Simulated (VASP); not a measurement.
# TaRu (P4/mmm) in VASP: single point with LDA

Aim: the single point of TaRu with LDA.

Program: VASP 6.6.1. These are calculated values, not measurements. Logs are shortened: lines on timing, memory, paths and dates and some standing lists are left out, and cuts for length are marked.

## 1. The cell of the first run

It takes space group P4/mmm (No. 123, tetragonal). Conventional cell: a = 3.008 Å, b = 3.008 Å, c = 3.351 Å, α = 90.00°, β = 90.00°, γ = 90.00°. Ta (site symmetry 4/mmm) has 8 Ru at 2.71 Å and 6 Ta at 3.01 to 3.35 Å within 3.6 Å. Within 3.6 Å of Ru (site symmetry 4/mmm) lie 8 Ta at 2.71 Å and 6 Ru at 3.01 to 3.35 Å.

## 2. Single point, LDA

INCAR reads:

```
  PREC = Accurate
  ENCUT = 500
  EDIFF = 1E-6
  ISMEAR = 0
  SIGMA = 0.1
  LREAL = F
  LASPH = T
  NELM = 120
  ALGO = Normal
  ISIF = 2
  LWAVE = F
  LCHARG = F
  NBANDS = 20
  GGA_COMPAT = F
```

KPOINTS reads:

```
Automatic mesh
0
Gamma
  6 6 6
```

POSCAR reads:

```
TaRu
1.0
    3.0075490053      0.0000000000      0.0000000000
    0.0000000000      3.0075490053      0.0000000000
    0.0000000000      0.0000000000      3.3510012983
Ta Ru
1 1
Direct
    0.5000000000      0.5000000000      0.5000000000
    0.0000000000      0.0000000000      0.0000000000
```

Potentials or basis: VASP PAW LDA potentials, release 64 (Ta_pv, Ru_pv).

Started as:

```bash
$ cat potpaw_LDA.64/Ta_pv/POTCAR potpaw_LDA.64/Ru_pv/POTCAR > POTCAR
$ mpirun -np 1 vasp_std > vasp.out
```

OUTCAR:

```text
PREC = Accurate
   ENCUT = 500
   EDIFF = 1E-6
   ISMEAR = 0
   LREAL = F
   LASPH = T
   NELM = 120
   ISIF = 2

 ion  position               nearest neighbor table
   1  0.500  0.500  0.500-   2 2.71   2 2.71   2 2.71   2 2.71   2 2.71   2 2.71   2 2.71   2 2.71

   2  0.000  0.000  0.000-   1 2.71   1 2.71   1 2.71   1 2.71   1 2.71   1 2.71   1 2.71   1 2.71

  LATTYP: Found a simple tetragonal cell.
 ALAT       =     3.0075490053
 C/A-ratio  =     1.1141967404

  Lattice vectors:

 A1 = (   3.0075490053,   0.0000000000,   0.0000000000)
 A2 = (   0.0000000000,   3.0075490053,   0.0000000000)
 A3 = (   0.0000000000,   0.0000000000,   3.3510012983)

Analysis of symmetry for initial positions (statically):
=====================================================================
 Subroutine PRICEL returns:
 Original cell was already a primitive cell.

 Routine SETGRP: Setting up the symmetry group for a
 simple tetragonal supercell.

 Subroutine GETGRP returns: Found 16 space group operations
 (whereof 16 operations were pure point group operations)
 out of a pool of 16 trial point group operations.

The static configuration has the point symmetry D_4h.

Analysis of symmetry for dynamics (positions and initial velocities):
=====================================================================
 Subroutine PRICEL returns:
 Original cell was already a primitive cell.

 Routine SETGRP: Setting up the symmetry group for a
 simple tetragonal supercell.

 Subroutine GETGRP returns: Found 16 space group operations
 (whereof 16 operations were pure point group operations)
 out of a pool of 16 trial point group operations.

The dynamic configuration has the point symmetry D_4h.

 Subroutine INISYM returns: Found 16 space group operations
 (whereof 16 operations are pure point group operations),
 and found     1 'primitive' translations

----------------------------------------------------------------------------------------

                                     Primitive cell

  volume of cell :      30.3110

  direct lattice vectors                    reciprocal lattice vectors
     3.007549005  0.000000000  0.000000000     0.332496660  0.000000000  0.000000000
     0.000000000  3.007549005  0.000000000     0.000000000  0.332496660  0.000000000
     0.000000000  0.000000000  3.351001298     0.000000000  0.000000000  0.298418267

  length of vectors
     3.007549005  3.007549005  3.351001298     0.332496660  0.332496660  0.298418267

  position of ions in fractional coordinates (direct lattice)
     0.500000000  0.500000000  0.500000000
     0.000000000  0.000000000  0.000000000

  ion indices of the primitive-cell ions
   primitive index   ion index
                 1           1
                 2           2

----------------------------------------------------------------------------------------

 KPOINTS: Automatic mesh

Automatic generation of k-mesh.
 Grid dimensions read from file:
 generate k-points for:    6    6    6

 Generating k-lattice:

  Cartesian coordinates                     Fractional coordinates (reciprocal lattice)
     0.055416110  0.000000000  0.000000000     0.166666667  0.000000000  0.000000000
     0.000000000  0.055416110  0.000000000     0.000000000  0.166666667  0.000000000
     0.000000000  0.000000000  0.049736378     0.000000000  0.000000000  0.166666667

  Length of vectors
     0.055416110  0.055416110  0.049736378

  Shift w.r.t. Gamma in fractional coordinates (k-lattice)
     0.000000000  0.000000000  0.000000000

 Subroutine IBZKPT returns following result:
 ===========================================

 Found     40 irreducible k-points:

 Following reciprocal coordinates:
            Coordinates               Weight
  0.000000  0.000000  0.000000      1.000000
  0.166667  0.000000  0.000000      4.000000
  0.333333  0.000000  0.000000      4.000000
  0.500000  0.000000  0.000000      2.000000
  0.166667  0.166667  0.000000      4.000000
  0.333333  0.166667  0.000000      8.000000
[... 16 lines left out ...]
  0.333333  0.000000  0.333333      8.000000
  0.500000  0.000000  0.333333      4.000000
 [... further k-points ...]
   k-points           NKPTS =     40   k-points in BZ     NKDIM =     40   number of bands    NBANDS=     20
   number of dos      NEDOS =    301   number of ions     NIONS =      2
   total plane-waves  NPLWV =  13824
   dimension x,y,z NGX =    24 NGY =   24 NGZ =   24
   dimension x,y,z NGXF=    48 NGYF=   48 NGZF=   48
   ions per type =               1   1
   NGX,Y,Z   is equivalent  to a cutoff of  13.27, 13.27, 11.91 a.u.
   NGXF,Y,Z  is equivalent  to a cutoff of  26.53, 26.53, 23.81 a.u.
 SYSTEM =  unknown system
   PREC   = accura    normal or accurate (medium, high low for compatibility)
   ISTART =      0    job   : 0-new  1-cont  2-samecut
   ICHARG =      2    charge: 1-file 2-atom 10-const
   ISPIN  =      1    spin polarized calculation?
   LNONCOLLINEAR =      F non collinear calculations
   LSORBIT =      F    spin-orbit coupling
   LASPH  =      T    aspherical Exc in radial PAW
   ENCUT  =  500.0 eV  36.75 Ry    6.06 a.u.   5.48  5.48  6.11*2*pi/ulx,y,z
   NELM   =    120;   NELMIN=  2; NELMDL= -5     # of ELM steps
   EDIFF  = 0.1E-05   stopping-criterion for ELM
   LREAL  =      F    real-space projection
   EDIFFG = 0.1E-04   stopping-criterion for IOM
   NSW    =      0    number of steps for IOM
   IBRION =     -1    ionic relax: 0-MD 1-quasi-New 2-CG
   NFREE  =      0    steps in history (QN), initial steepest desc. (CG)
   ISIF   =      2    stress and relaxation
   ISYM   =      2    0-nonsym 1-usesym 2-fastsym
   POTIM  = 0.5000    time-step for ionic-motion
   TEBEG  =    0.0;   TEEND  =   0.0 temperature during run
   PSTRESS=    0.0 pullay stress
   NELECT =      25.0000    total number of electrons
   NUPDOWN=      -1.0000    fix difference up-down
   EMIN   =  10.00;   EMAX   =-10.00  energy-range for DOS
   EFERMI =   0.00;   METHOD = LEGACY
   ISMEAR =     0;   SIGMA  =   0.10  broadening in eV -4-tet -1-fermi 0-gaus
   EFERMI_NEDOS =   21; number of points for ismear=-14 and -15
   IALGO  =     38    algorithm
   IMIX   =      4    mixing-type and parameters
     AMIX     =   0.40;   BMIX     =  1.00
     AMIX_MAG =   1.60;   BMIX_MAG =  1.00
  volume/ion in A,a.u.               =      15.16       102.27
  Fermi-wavevector in a.u.,A,eV,Ry     =   1.535282  2.901262 32.070168  2.357091
  Thomas-Fermi vector in A             =   2.642092
   LORBIT       =      0    0 simple, 1 ext, 2 COOP (PROOUT), +10 PAW based schemes
   GGA     = CA    functional components
   LHFCALC =     F    Hartree Fock is set to
   AEXX    =    0.0000 exact exchange contribution
   IVDW    =     0    specifies the selected vdW correction
   LEPSILON=     F    determine dielectric tensor
   LRPA    =     F    only Hartree local field effects (RPA)
 non-spin polarized calculation
 Gauss-broadening in eV      SIGMA  =   0.10
  energy-cutoff  :      500.00
  volume of cell :       30.31
 maximum number of plane-waves:       804
 NGX is ok and might be reduce to    24

 number of electron      24.9999992 magnetization

 Free energy of the ion-electron system (eV)
  ---------------------------------------------------
  ext. energy  EPLUGINS =         0.00000000
  ---------------------------------------------------
  free energy    TOTEN  =       -24.07664471 eV

  energy without entropy =      -24.06760625  energy(sigma->0) =      -24.07212548

 E-fermi :   9.8015     XC(G=0): -13.7186

 val. band max:        9.7752571496   @ k =   0.1667   0.0000   0.3333
 cond. band min:       9.8061936248   @ k =   0.5000   0.1667   0.1667
 fundamental gap:      0.0309364752
 Fermi energy:         9.8014730531

 k-point     1 :       0.0000    0.0000    0.0000
  band No.  band energies     occupation
      1     -33.1249      2.00000
      2     -33.0409      2.00000
      3     -33.0409      2.00000
      4     -24.7806      2.00000
      5     -24.6402      2.00000
      6     -24.6402      2.00000
[... 12 lines left out ...]
     19      19.5313      0.00000
     20      19.5313      0.00000

 k-point     2 :       0.1667    0.0000    0.0000
  band No.  band energies     occupation
      1     -33.1155      2.00000
      2     -33.0866      2.00000
      3     -33.0341      2.00000
      4     -24.7859      2.00000
      5     -24.7806      2.00000
      6     -24.6355      2.00000
[... 12 lines left out ...]
     19      19.5209      0.00000
     20      19.8455      0.00000

 k-point     3 :       0.3333    0.0000    0.0000
  band No.  band energies     occupation
      1     -33.1770      2.00000
      2     -33.0968      2.00000
      3     -33.0206      2.00000
      4     -25.0673      2.00000
      5     -24.7808      2.00000
      6     -24.6259      2.00000
[... 12 lines left out ...]
     19      19.8450      0.00000
     20      22.1427      0.00000

 k-point     4 :       0.5000    0.0000    0.0000
  band No.  band energies     occupation
      1     -33.2217      2.00000
      2     -33.0874      2.00000
      3     -33.0138      2.00000
      4     -25.2036      2.00000
      5     -24.7810      2.00000
      6     -24.6211      2.00000
[... 12 lines left out ...]
     19      19.8447      0.00000
     20      22.1419      0.00000

 k-point     5 :       0.1667    0.1667    0.0000
  band No.  band energies     occupation
      1     -33.1072      2.00000
      2     -33.0875      2.00000
      3     -33.0763      2.00000
      4     -24.7938      2.00000
      5     -24.7769      2.00000
      6     -24.7544      2.00000
[... 12 lines left out ...]
     19      19.8390      0.00000
     20      20.1571      0.00000

 k-point     6 :       0.3333    0.1667    0.0000
  band No.  band energies     occupation
      1     -33.1766      2.00000
      2     -33.0905      2.00000
      3     -33.0723      2.00000
      4     -25.0435      2.00000
      5     -24.7694      2.00000
      6     -24.7495      2.00000
[... 12 lines left out ...]
     19      19.8446      0.00000
     20      22.1254      0.00000

 k-point     7 :       0.5000    0.1667    0.0000
  band No.  band energies     occupation
      1     -33.2230      2.00000
      2     -33.0821      2.00000
      3     -33.0680      2.00000
      4     -25.1720      2.00000
      5     -24.7656      2.00000
      6     -24.7392      2.00000
[... 12 lines left out ...]
     19      19.8445      0.00000
     20      22.1355      0.00000
[... 277 lines left out ...]
 k-point    20 :       0.5000    0.5000    0.1667
  band No.  band energies     occupation
      1     -33.2204      2.00000
      2     -33.2204      2.00000
      3     -33.0820      2.00000
      4     -25.0907      2.00000
      5     -25.0907      2.00000
      6     -24.7670      2.00000
[... 12 lines left out ...]
     19      19.8399      0.00000
     20      20.1318      0.00000

 k-point    21 :       0.0000    0.0000    0.3333
  band No.  band energies     occupation
      1     -33.1541      2.00000
      2     -33.0300      2.00000
      3     -33.0300      2.00000
      4     -24.9612      2.00000
      5     -24.6525      2.00000
      6     -24.6525      2.00000
[... 12 lines left out ...]
     19      19.8448      0.00000
     20      22.1425      0.00000

 k-point    22 :       0.1667    0.0000    0.3333
  band No.  band energies     occupation
      1     -33.1552      2.00000
      2     -33.0827      2.00000
      3     -33.0249      2.00000
      4     -24.9387      2.00000
      5     -24.7739      2.00000
      6     -24.6412      2.00000
[... 12 lines left out ...]
     19      19.8444      0.00000
     20      22.1063      0.00000

 k-point    23 :       0.3333    0.0000    0.3333
  band No.  band energies     occupation
      1     -33.1911      2.00000
      2     -33.1531      2.00000
      3     -33.0145      2.00000
      4     -25.0203      2.00000
      5     -24.8824      2.00000
      6     -24.6186      2.00000
[... 12 lines left out ...]
     19      19.8397      0.00000
     20      20.1209      0.00000

 k-point    24 :       0.5000    0.0000    0.3333
  band No.  band energies     occupation
      1     -33.2413      2.00000
      2     -33.1555      2.00000
      3     -33.0093      2.00000
      4     -25.1331      2.00000
      5     -24.8611      2.00000
      6     -24.6072      2.00000
[... 12 lines left out ...]
     19      19.8435      0.00000
     20      20.2320      0.00000

 [... further k-points ...]
[... 5 lines left out ...]
  --------------------------------------------------------------------------------------
  -------------------------------------------------------------------------------------
  Total        0.2436756      0.2436756      0.1900564      0.0000000      0.0000000      0.0000000
  in kB       12.8801973     12.8801973     10.0459998      0.0000000      0.0000000      0.0000000
  external PRESSURE =      11.9354648 kB  Pullay stress =       0.0000000 kB

 VOLUME and BASIS-vectors are now :
 -----------------------------------------------------------------------------
  energy-cutoff  :      500.00
  volume of cell :       30.31
      direct lattice vectors                 reciprocal lattice vectors
     3.007549005  0.000000000  0.000000000     0.332496660  0.000000000  0.000000000
     0.000000000  3.007549005  0.000000000     0.000000000  0.332496660  0.000000000
     0.000000000  0.000000000  3.351001298     0.000000000  0.000000000  0.298418267

 POSITION                                       TOTAL-FORCE (eV/Angst)
 -----------------------------------------------------------------------------------
      1.50377      1.50377      1.67550         0.000000      0.000000      0.000000
      0.00000      0.00000      0.00000         0.000000      0.000000      0.000000
 -----------------------------------------------------------------------------------
    total drift:                                0.000000      0.000000     -0.000000

  FREE ENERGIE OF THE ION-ELECTRON SYSTEM (eV)
  ---------------------------------------------------
  free  energy   TOTEN  =       -24.0766447147 eV

  energy  without entropy=      -24.0676062512  energy(sigma->0) =      -24.07212548
```

Run time: 12 s. Hardware: 1 thread of Intel Xeon 8481C, shared host; peak memory 0.14 GiB.

Results:

```
Free energy            : -24.0766 eV
Pressure               : 1.2 GPa
Band gap on the k mesh : zero (an odd number of electrons rules out a gap without spin polarisation)
```

Stress tensor (GPa, compression positive):
```
1.29 0.00 0.00
0.00 1.29 0.00
0.00 0.00 1.00
```

Levels at points of the mesh, in eV from the Fermi level:
```tsv
k point	band 8	band 9	band 10	band 11	band 12	band 13	band 14	band 15	band 16	band 17
(0.00, 0.00, 0.00)	-6.24	-6.00	-2.55	-2.55	-1.60	0.36	1.83	4.51	4.66	4.66
(0.50, 0.00, 0.00)	-4.44	-3.84	-2.76	-2.24	-2.11	-1.32	-0.78	0.42	1.79	2.49
(0.50, 0.50, 0.00)	-6.21	-4.87	-4.87	0.24	1.17	1.59	1.59	3.12	4.91	4.91
(0.00, 0.00, 0.50)	-4.96	-4.21	-2.74	-1.93	-1.93	-0.89	0.02	0.81	0.81	3.13
(0.50, 0.00, 0.50)	-6.05	-3.69	-3.67	-0.99	0.55	0.72	0.82	1.04	4.43	4.51
(0.50, 0.50, 0.50)	-3.55	-3.55	-3.42	-2.68	-2.68	-0.45	0.28	3.86	5.41	7.91
```

Caveat: spin-orbit coupling is left out, which moves the levels of the heavy elements.

The gap in the log of VASP goes by the Fermi energy; the results here count the filled bands.